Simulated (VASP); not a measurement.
# GeBi3 (I4/mmm) in VASP: single point with PBE

Aim: the single point of GeBi3 with PBE.

Everything below comes from runs of VASP 6.6.1. Logs are shortened: lines on timing, memory, paths and dates and some standing lists are left out, and cuts for length are marked.

**1. The cell of the first run**

The structure is tetragonal, space group I4/mmm (No. 139). The conventional cell has a = 4.701 Å, b = 4.701 Å, c = 10.500 Å, α = 90.00°, β = 90.00°, γ = 90.00°. Within 4.4 Å of Ge (site symmetry 4/mmm) lie 12 Bi at 3.32 to 3.52 Å. Within 4.4 Å of Bi (site symmetry 4/mmm) lie 4 Ge at 3.32 Å and 8 Bi at 3.52 Å. Within 4.4 Å of Bi (site symmetry -4m2) lie 8 Bi at 3.32 to 3.52 Å and 4 Ge at 3.52 Å.

**2. Single point, PBE**

INCAR reads:

```
SYSTEM = GeBi3
ALGO     = Fast           ! electronic algorithm
EDIFF    = 1E-6           ! SCF threshold, eV
ENCUT    = 520            ! plane-wave cutoff, eV
GGA      = PE             ! functional
ISIF     = 2              ! what is computed and relaxed
ISMEAR   = 0              ! smearing method
LASPH    = .TRUE.         ! aspherical terms in the spheres
LCHARG   = .FALSE.        ! write CHGCAR
LREAL    = .FALSE.        ! projectors in reciprocal space
LWAVE    = .FALSE.        ! write WAVECAR
NBANDS   = 38             ! bands
NELM     = 100            ! most SCF steps
PREC     = Accurate       ! precision mode
SIGMA    = 0.1            ! smearing width, eV
```

KPOINTS reads:

```
k-points
0
G
  6 6 6
  0 0 0
```

POSCAR reads:

```
GeBi3
1.0
   -2.3502670725      2.3502670725      5.2499472268
    2.3502670725     -2.3502670725      5.2499472268
    2.3502670725      2.3502670725     -5.2499472268
Ge Bi
1 3
Direct
    0.0000000000      0.0000000000      0.0000000000
    0.5000000000      0.5000000000      0.0000000000
    0.2500000000      0.7500000000      0.5000000000
    0.7500000000      0.2500000000      0.5000000000
```

Potentials or basis: VASP PAW PBE potentials, release 64 (Ge_d, Bi_d).

The run is started by

```
$ cat potpaw_PBE.64/Ge_d/POTCAR potpaw_PBE.64/Bi_d/POTCAR > POTCAR
$ mpirun -np 1 vasp_std > vasp.out
```

OUTCAR:

```text
SYSTEM = GeBi3
   EDIFF = 1E-6
   ENCUT = 520
   GGA = PE
   ISIF = 2
   ISMEAR = 0
   LASPH = .TRUE.
   LREAL = .FALSE.
   NELM = 100
   PREC = Accurate

 ion  position               nearest neighbor table
   1  0.000  0.000  0.000-   2 3.32   2 3.32   2 3.32   2 3.32
   2  0.500  0.500  0.000-   1 3.32   1 3.32   1 3.32   1 3.32   4 3.52   3 3.52   4 3.52   3 3.52
                             3 3.52   3 3.52   4 3.52   4 3.52
   3  0.250  0.750  0.500-   4 3.32   4 3.32   4 3.32   4 3.32   2 3.52   2 3.52   2 3.52   2 3.52

   4  0.750  0.250  0.500-   3 3.32   3 3.32   3 3.32   3 3.32   2 3.52   2 3.52   2 3.52   2 3.52

  LATTYP: Found a body centered tetragonal cell.
 ALAT       =     4.7005341450
 C/A-ratio  =     2.2337662337

  Lattice vectors:

 A1 = (  -2.3502670725,   2.3502670725,   5.2499472268)
 A2 = (   2.3502670725,  -2.3502670725,   5.2499472268)
 A3 = (   2.3502670725,   2.3502670725,  -5.2499472268)

Analysis of symmetry for initial positions (statically):
=====================================================================
 Subroutine PRICEL returns:
 Original cell was already a primitive cell.

 Routine SETGRP: Setting up the symmetry group for a
 body centered tetragonal supercell.

 Subroutine GETGRP returns: Found 16 space group operations
 (whereof 16 operations were pure point group operations)
 out of a pool of 16 trial point group operations.

The static configuration has the point symmetry D_4h.

Analysis of symmetry for dynamics (positions and initial velocities):
=====================================================================
 Subroutine PRICEL returns:
 Original cell was already a primitive cell.

 Routine SETGRP: Setting up the symmetry group for a
 body centered tetragonal supercell.

 Subroutine GETGRP returns: Found 16 space group operations
 (whereof 16 operations were pure point group operations)
 out of a pool of 16 trial point group operations.

The dynamic configuration has the point symmetry D_4h.

 Subroutine INISYM returns: Found 16 space group operations
 (whereof 16 operations are pure point group operations),
 and found     1 'primitive' translations

----------------------------------------------------------------------------------------

                                     Primitive cell

[... 92 lines left out ...]
   ENCUT  =  520.0 eV  38.22 Ry    6.18 a.u.  11.55 11.55 11.55*2*pi/ulx,y,z
   NELM   =    100;   NELMIN=  2; NELMDL= -5     # of ELM steps
   EDIFF  = 0.1E-05   stopping-criterion for ELM
   LREAL  =      F    real-space projection
   EDIFFG = 0.1E-04   stopping-criterion for IOM
   NSW    =      0    number of steps for IOM
   IBRION =     -1    ionic relax: 0-MD 1-quasi-New 2-CG
   NFREE  =      0    steps in history (QN), initial steepest desc. (CG)
   ISIF   =      2    stress and relaxation
   ISYM   =      2    0-nonsym 1-usesym 2-fastsym
   POTIM  = 0.5000    time-step for ionic-motion
   TEBEG  =    0.0;   TEEND  =   0.0 temperature during run
   PSTRESS=    0.0 pullay stress
   NELECT =      59.0000    total number of electrons
   NUPDOWN=      -1.0000    fix difference up-down
   EMIN   =  10.00;   EMAX   =-10.00  energy-range for DOS
   EFERMI =   0.00;   METHOD = LEGACY
   ISMEAR =     0;   SIGMA  =   0.10  broadening in eV -4-tet -1-fermi 0-gaus
   EFERMI_NEDOS =   21; number of points for ismear=-14 and -15
   IALGO  =     68    algorithm
   IMIX   =      4    mixing-type and parameters
     AMIX     =   0.40;   BMIX     =  1.00
     AMIX_MAG =   1.60;   BMIX_MAG =  1.00
  volume/ion in A,a.u.               =      29.00       195.70
  Fermi-wavevector in a.u.,A,eV,Ry     =   1.306800  2.469493 23.235018  1.707726
  Thomas-Fermi vector in A             =   2.437577
   LORBIT       =      0    0 simple, 1 ext, 2 COOP (PROOUT), +10 PAW based schemes
   GGA     = PE    functional components
   LHFCALC =     F    Hartree Fock is set to
   AEXX    =    0.0000 exact exchange contribution
   IVDW    =     0    specifies the selected vdW correction
   LEPSILON=     F    determine dielectric tensor
   LRPA    =     F    only Hartree local field effects (RPA)
 non-spin polarized calculation
 RMM-DIIS sequential band-by-band and
 Gauss-broadening in eV      SIGMA  =   0.10
  energy-cutoff  :      520.00
  volume of cell :      116.00
 maximum number of plane-waves:      3164
 NGX is ok and might be reduce to    48

 number of electron      59.0000012 magnetization

 Free energy of the ion-electron system (eV)
  ---------------------------------------------------
  ext. energy  EPLUGINS =         0.00000000
  ---------------------------------------------------
  free energy    TOTEN  =       -15.10606263 eV

  energy without entropy =      -15.08783786  energy(sigma->0) =      -15.09695024

 E-fermi :   7.5075     XC(G=0): -10.3132

 val. band max:        7.4976007164   @ k =   0.3333   0.3333   0.1667
 cond. band min:       7.5150245569   @ k =   0.3333   0.1667   0.1667
 fundamental gap:      0.0174238406
 Fermi energy:         7.5074606517

 k-point     1 :       0.0000    0.0000    0.0000
  band No.  band energies     occupation
      1     -17.4896      2.00000
      2     -17.4813      2.00000
      3     -17.4813      2.00000
      4     -17.4625      2.00000
      5     -17.4591      2.00000
      6     -15.7610      2.00000
[... 973 lines left out ...]
     37      12.4736      0.00000
     38      13.4472      0.00000

 [... further k-points ...]

------------------------ aborting loop because EDIFF is reached ----------------------------------------

  FORCE on cell =-STRESS in cart. coord.  units (eV):
  Direction    XX          YY          ZZ          XY          YZ          ZX
  --------------------------------------------------------------------------------------
  -------------------------------------------------------------------------------------
  Total        0.4622859      0.4622859     -0.2203230      0.0000000      0.0000000     -0.0000000
  in kB        6.3851618      6.3851618     -3.0431336      0.0000000      0.0000000     -0.0000000
  external PRESSURE =       3.2423966 kB  Pullay stress =       0.0000000 kB

 VOLUME and BASIS-vectors are now :
 -----------------------------------------------------------------------------
  energy-cutoff  :      520.00
  volume of cell :      116.00
      direct lattice vectors                 reciprocal lattice vectors
    -2.350267072  2.350267072  5.249947227     0.000000000  0.212741780  0.095239053
     2.350267072 -2.350267072  5.249947227     0.212741780  0.000000000  0.095239053
     2.350267072  2.350267072 -5.249947227     0.212741780  0.212741780  0.000000000

 POSITION                                       TOTAL-FORCE (eV/Angst)
 -----------------------------------------------------------------------------------
      0.00000      0.00000      0.00000         0.000000      0.000000      0.000000
      0.00000      0.00000      5.24995         0.000000      0.000000      0.000000
      2.35027     -0.00000      2.62497        -0.000000      0.000000     -0.000000
     -0.00000      2.35027      2.62497        -0.000000     -0.000000      0.000000
 -----------------------------------------------------------------------------------
    total drift:                                0.000000     -0.000000      0.000000

  FREE ENERGIE OF THE ION-ELECTRON SYSTEM (eV)
  ---------------------------------------------------
  free  energy   TOTEN  =       -15.1060626313 eV

  energy  without entropy=      -15.0878378574  energy(sigma->0) =      -15.09695024
```

stdout:

```text
POSCAR found type information on POSCAR GeBi
 POSCAR found :  2 types and       4 ions
 scaLAPACK will be used
 LDA part: xc-table for (Slater+PW92), standard interpolation
 POSCAR, INCAR and KPOINTS ok, starting setup
 FFT: planning ... GRIDC
 FFT: planning ... GRID_SOFT
 FFT: planning ... GRID
 WAVECAR not read
 entering main loop
WARNING in EDDRMM: call to ZHEGV failed, returncode =   8  4     32
```

It took 8.3 min on 1 thread of Intel Xeon (Emerald Rapids), shared host; peak memory 0.37 GiB.

What came out:

| Property | Result |
| --- | --- |
| Free energy | -15.1061 eV |
| Pressure | 0.3 GPa |
| Band gap on the k mesh | zero (an odd number of electrons rules out a gap without spin polarisation) |

Stress tensor (GPa, compression positive):
```
 0.64  0.00  0.00
 0.00  0.64  0.00
 0.00  0.00 -0.30
```

Caveat: spin-orbit coupling is left out, which moves the levels of the heavy elements.
